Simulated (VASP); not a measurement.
# TaBeS3 (Pm-3m) in VASP: single point with PBE

Aim: the single point of TaBeS3 with PBE.

Program: VASP 6.6.1. These are calculated values, not measurements. Logs are shortened: lines on timing, memory, paths and dates and some standing lists are left out, and cuts for length are marked.

### 1 The cell of the first run

The structure is cubic, space group Pm-3m (No. 221). Conventional cell: a = 4.251 Å, b = 4.251 Å, c = 4.251 Å, α = 90.00°, β = 90.00°, γ = 90.00°. Within 4.0 Å of Ta (site symmetry m-3m) lie 12 S at 3.01 Å and 8 Be at 3.68 Å. Within 2.8 Å of Be (site symmetry m-3m) lie 6 S at 2.13 Å. S (site symmetry 4/mmm) has 2 Be at 2.13 Å within 2.8 Å.

### 2 Single point, PBE, collinear spin

Contents of INCAR:

```
SYSTEM = TaBeS3
ALGO = Normal
EDIFF = 1E-6
ENCUT = 520
GGA = PE
ISIF = 2
ISMEAR = 0
ISPIN = 2
LASPH = .TRUE.
LCHARG = .FALSE.
LMAXMIX = 4
LORBIT = 11
LREAL = .FALSE.
LWAVE = .FALSE.
MAGMOM = 1.1 0 0 0 0
NBANDS = 28
NELM = 150
PREC = Accurate
SIGMA = 0.1
```

Contents of KPOINTS:

```
k-points
0
G
  10 10 10
  0 0 0
```

Contents of POSCAR:

```
TaBeS3
1.0
    4.2506109294      0.0000000000      0.0000000000
    0.0000000000      4.2506109294      0.0000000000
    0.0000000000      0.0000000000      4.2506109294
Ta Be S
1 1 3
Direct
    0.0000000000      0.0000000000      0.0000000000
    0.5000000000      0.5000000000      0.5000000000
    0.0000000000      0.5000000000      0.5000000000
    0.5000000000      0.0000000000      0.5000000000
    0.5000000000      0.5000000000      0.0000000000
```

Potentials or basis: VASP PAW PBE potentials, release 64 (Ta_pv, Be, S).

On the command line:

```sh
$ cat potpaw_PBE.64/Ta_pv/POTCAR potpaw_PBE.64/Be/POTCAR potpaw_PBE.64/S/POTCAR > POTCAR
$ mpirun -np 1 vasp_std > vasp.out
```

OUTCAR:

```text
SYSTEM = TaBeS3
   EDIFF = 1E-6
   ENCUT = 520
   GGA = PE
   ISIF = 2
   ISMEAR = 0
   ISPIN = 2
   LASPH = .TRUE.
   LORBIT = 11
   LREAL = .FALSE.
   NELM = 150
   PREC = Accurate

 ion  position               nearest neighbor table
   1  0.000  0.000  0.000-   3 3.01   4 3.01   5 3.01   3 3.01   4 3.01   3 3.01   5 3.01   3 3.01
                             4 3.01   5 3.01   4 3.01   5 3.01
   2  0.500  0.500  0.500-   3 2.13   4 2.13   5 2.13   5 2.13   4 2.13   3 2.13
   3  0.000  0.500  0.500-   2 2.13   2 2.13   1 3.01   1 3.01   1 3.01   1 3.01
   4  0.500  0.000  0.500-   2 2.13   2 2.13   1 3.01   1 3.01   1 3.01   1 3.01
   5  0.500  0.500  0.000-   2 2.13   2 2.13   1 3.01   1 3.01   1 3.01   1 3.01

  LATTYP: Found a simple cubic cell.
 ALAT       =     4.2506109294

  Lattice vectors:

 A1 = (   4.2506109294,   0.0000000000,   0.0000000000)
 A2 = (   0.0000000000,   4.2506109294,   0.0000000000)
 A3 = (   0.0000000000,   0.0000000000,   4.2506109294)

Analysis of symmetry for initial positions (statically):
=====================================================================
 Subroutine PRICEL returns:
 Original cell was already a primitive cell.

 Routine SETGRP: Setting up the symmetry group for a
 simple cubic supercell.

 Subroutine GETGRP returns: Found 48 space group operations
 (whereof 48 operations were pure point group operations)
 out of a pool of 48 trial point group operations.

The static configuration has the point symmetry O_h .

Analysis of symmetry for dynamics (positions and initial velocities):
=====================================================================
 Subroutine PRICEL returns:
 Original cell was already a primitive cell.

 Routine SETGRP: Setting up the symmetry group for a
 simple cubic supercell.

 Subroutine GETGRP returns: Found 48 space group operations
 (whereof 48 operations were pure point group operations)
 out of a pool of 48 trial point group operations.

The dynamic configuration has the point symmetry O_h .

Analysis of structural, dynamic, and magnetic symmetry:
=====================================================================
 Subroutine PRICEL returns:
 Original cell was already a primitive cell.

 Routine SETGRP: Setting up the symmetry group for a
 simple cubic supercell.

 Subroutine GETGRP returns: Found 48 space group operations
 (whereof 48 operations were pure point group operations)
 out of a pool of 48 trial point group operations.

The overall configuration has the point symmetry O_h .
[... 135 lines left out ...]
   LRPA    =     F    only Hartree local field effects (RPA)
 spin polarized calculation
 Gauss-broadening in eV      SIGMA  =   0.10
  energy-cutoff  :      520.00
  volume of cell :       76.80
 maximum number of plane-waves:      2103
 NGX is ok and might be reduce to    32

 number of electron      31.0000004 magnetization       1.0441436

 Free energy of the ion-electron system (eV)
  ---------------------------------------------------
  ext. energy  EPLUGINS =         0.00000000
  ---------------------------------------------------
  free energy    TOTEN  =       -26.31997642 eV

  energy without entropy =      -26.29834172  energy(sigma->0) =      -26.30915907

 E-fermi :   6.9070     XC(G=0): -11.1337

 val. band max:        6.9058762474   @ k =   0.5000   0.4000   0.1000
 cond. band min:       6.9097904061   @ k =   0.4000   0.4000   0.4000
 fundamental gap:      0.0039141587
 Fermi energy:         6.9069762090

 spin component 1

 k-point     1 :       0.0000    0.0000    0.0000
  band No.  band energies     occupation
      1     -29.4050      1.00000
      2     -29.4050      1.00000
      3     -29.4050      1.00000
      4      -8.6807      1.00000
      5      -4.6174      1.00000
      6      -4.6174      1.00000
[... 709 lines left out ...]
     26      15.2625      0.00000
     27      15.7487      0.00000

 [... further k-points ...]

 spin component 2

 k-point     1 :       0.0000    0.0000    0.0000
  band No.  band energies     occupation
      1     -28.8126      1.00000
      2     -28.8126      1.00000
      3     -28.8126      1.00000
      4      -8.7072      1.00000
      5      -4.7009      1.00000
      6      -4.7009      1.00000
[... 709 lines left out ...]
     26      15.4863      0.00000
     27      15.8291      0.00000

 [... further k-points ...]

 [bands above 27 left out]

------------------------ aborting loop because EDIFF is reached ----------------------------------------

  FORCE on cell =-STRESS in cart. coord.  units (eV):
  Direction    XX          YY          ZZ          XY          YZ          ZX
  --------------------------------------------------------------------------------------
  -------------------------------------------------------------------------------------
  Total       -0.0334895     -0.0334895     -0.0334895      0.0000000     -0.0000000      0.0000000
  in kB       -0.6986591     -0.6986591     -0.6986591      0.0000000     -0.0000000      0.0000000
  external PRESSURE =      -0.6986591 kB  Pullay stress =       0.0000000 kB

 VOLUME and BASIS-vectors are now :
 -----------------------------------------------------------------------------
  energy-cutoff  :      520.00
  volume of cell :       76.80
      direct lattice vectors                 reciprocal lattice vectors
     4.250610929  0.000000000  0.000000000     0.235260299  0.000000000  0.000000000
     0.000000000  4.250610929  0.000000000     0.000000000  0.235260299  0.000000000
     0.000000000  0.000000000  4.250610929     0.000000000  0.000000000  0.235260299

 POSITION                                       TOTAL-FORCE (eV/Angst)
 -----------------------------------------------------------------------------------
      0.00000      0.00000      0.00000         0.000000      0.000000      0.000000
      2.12531      2.12531      2.12531         0.000000      0.000000      0.000000
      0.00000      2.12531      2.12531         0.000000      0.000000      0.000000
      2.12531      0.00000      2.12531         0.000000      0.000000      0.000000
      2.12531      2.12531      0.00000         0.000000      0.000000      0.000000
 -----------------------------------------------------------------------------------
    total drift:                                0.000000     -0.000000     -0.000000

  FREE ENERGIE OF THE ION-ELECTRON SYSTEM (eV)
  ---------------------------------------------------
  free  energy   TOTEN  =       -26.3199764230 eV

  energy  without entropy=      -26.2983417201  energy(sigma->0) =      -26.30915907

 total charge

# of ion       s       p       d       tot
------------------------------------------
    1        0.243   6.028   2.068   8.338
    2        0.381   0.719   0.000   1.100
    3        1.368   2.349   0.000   3.717
    4        1.368   2.349   0.000   3.717
    5        1.368   2.349   0.000   3.717
--------------------------------------------------
tot          4.727  13.794   2.068  20.589

 magnetization (x)

# of ion       s       p       d       tot
------------------------------------------
    1        0.055   0.009   0.852   0.915
    2        0.012   0.010   0.000   0.022
    3        0.001  -0.076   0.000  -0.075
    4        0.001  -0.076   0.000  -0.075
    5        0.001  -0.076   0.000  -0.075
--------------------------------------------------
tot          0.069  -0.208   0.852   0.713
```

stdout:

```text
POSCAR found type information on POSCAR TaBeS
 POSCAR found :  3 types and       5 ions
 scaLAPACK will be used
 LDA part: xc-table for (Slater+PW92), standard interpolation
 POSCAR, INCAR and KPOINTS ok, starting setup
 FFT: planning ... GRIDC
 FFT: planning ... GRID_SOFT
 FFT: planning ... GRID
 WAVECAR not read
 entering main loop
```

Run time: 2.7 min. Hardware: 1 thread of Intel Xeon Platinum 8124M at 3.00GHz (Skylake/Cascade Lake), shared host; peak memory 0.33 GiB.

Results:

| Item | Value |
| --- | --- |
| Free energy | -26.3200 eV |
| Pressure | -0.1 GPa |
| Net moment | 1.04 μB per cell |
| Site moments | Ta +0.92; Be +0.02; S -0.07 μB |
| Valence electrons inside the program's atomic spheres | Ta 8.34; Be 1.10; S 3.72 |

Levels at points of the mesh, in eV from the Fermi level:
Spin up:
| k point | band 12 | band 13 | band 14 | band 15 | band 16 | band 17 | band 18 | band 19 | band 20 | band 21 |
| --- | --- | --- | --- | --- | --- | --- | --- | --- | --- | --- |
| (0.00, 0.00, 0.00) | -1.48 | -1.24 | -0.91 | -0.91 | -0.69 | -0.69 | -0.69 | -0.46 | -0.46 | -0.46 |
| (0.50, 0.00, 0.00) | -3.06 | -3.06 | -1.75 | -1.75 | -0.48 | -0.05 | 2.39 | 2.60 | 2.60 | 3.42 |
| (0.50, 0.50, 0.00) | -2.94 | -2.94 | -0.77 | -0.25 | -0.03 | 0.31 | 2.37 | 2.51 | 2.51 | 4.28 |
| (0.50, 0.50, 0.50) | 0.08 | 0.08 | 0.26 | 0.26 | 0.29 | 0.29 | 0.29 | 0.80 | 0.80 | 0.80 |
Spin down:
```tsv
k point	band 11	band 12	band 13	band 14	band 15	band 16	band 17	band 18	band 19	band 20
(0.00, 0.00, 0.00)	-1.58	-1.58	-0.76	-0.47	-0.47	-0.47	-0.18	-0.18	0.01	0.01
(0.50, 0.00, 0.00)	-3.51	-3.09	-3.09	-1.59	-1.59	0.26	0.75	2.89	3.08	3.08
(0.50, 0.50, 0.00)	-3.88	-2.95	-2.95	-0.39	-0.06	0.58	1.05	2.77	3.06	3.06
(0.50, 0.50, 0.50)	-0.62	0.06	0.06	0.68	0.68	0.68	1.03	1.03	1.03	1.15
```

Caveat: spin-orbit coupling is left out, which moves the levels of the heavy elements.
